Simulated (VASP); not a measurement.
Write the native input for VASP 6.6.1 that does the following.

- Task: relaxation of cell and atoms
- Functional: PBE
- Potentials or basis: VASP PAW PBE potentials, release 64 (Nb_sv, Sn_d)
- Cutoff: 600 eV
- k mesh: 6 × 6 × 6
- Occupations: gaussian, width 0.1 eV
- Spin: no spin polarisation
- Dipole correction: no
- Further INCAR settings: ALGO = Normal; EDIFF = 1e-07; IBRION = 2; EDIFFG = -0.04; NSW = 90; ISIF = 3

The structure of NbSn2 lies in POSCAR:

```
NbSn2
1.0
    0.0000000000      3.2032030064      3.2032030064
    3.2032030064      0.0000000000      3.2032030064
    3.2032030064      3.2032030064      0.0000000000
Nb Sn
1 2
Direct
    0.0000000000      0.0000000000      0.0000000000
    0.2500000000      0.2500000000      0.2500000000
    0.7500000000      0.7500000000      0.7500000000
```

One way to write it, as run:

INCAR

```
PREC = Accurate ; ENCUT = 600
EDIFF = 1E-7 ; ISMEAR = 0
SIGMA = 0.1 ; LREAL = F
LASPH = T ; NELM = 60
ALGO = Normal ; ISIF = 3
LWAVE = F ; LCHARG = F
GGA = PE ; IBRION = 2
NSW = 90 ; EDIFFG = -0.04
```

KPOINTS

```
Automatic mesh
0
Gamma
  6 6 6
```

Potentials or basis: VASP PAW PBE potentials, release 64 (Nb_sv, Sn_d).

Run with:

```console
$ cat potpaw_PBE.64/Nb_sv/POTCAR potpaw_PBE.64/Sn_d/POTCAR > POTCAR
$ mpirun -np 1 vasp_std > vasp.out
```

Results of the run:

```
Relaxed volume                        : 25.65 Å³/atom
Relaxed cell                          : a = 4.774 Å, b = 4.774 Å, c = 4.774 Å, α = 60.00°, β = 60.00°, γ = 60.00°
Space group after relaxing (to 0.1 Å) : Fm-3m (No. 225)
Energy gained by relaxing             : 170.5 meV/atom
Ionic steps                           : 4
Pressure after relaxing               : -0.1 GPa
Band gap on the k mesh                : zero (an odd number of electrons rules out a gap without spin polarisation)
```

Caveat: the volume moved by over 15 % at a fixed basis, so the end points are rough; spin-orbit coupling is left out, which moves the levels of the heavy elements.

Wall time 4 min on 1 thread of AMD EPYC 7R13 (shared host), peak memory 0.2 GiB.
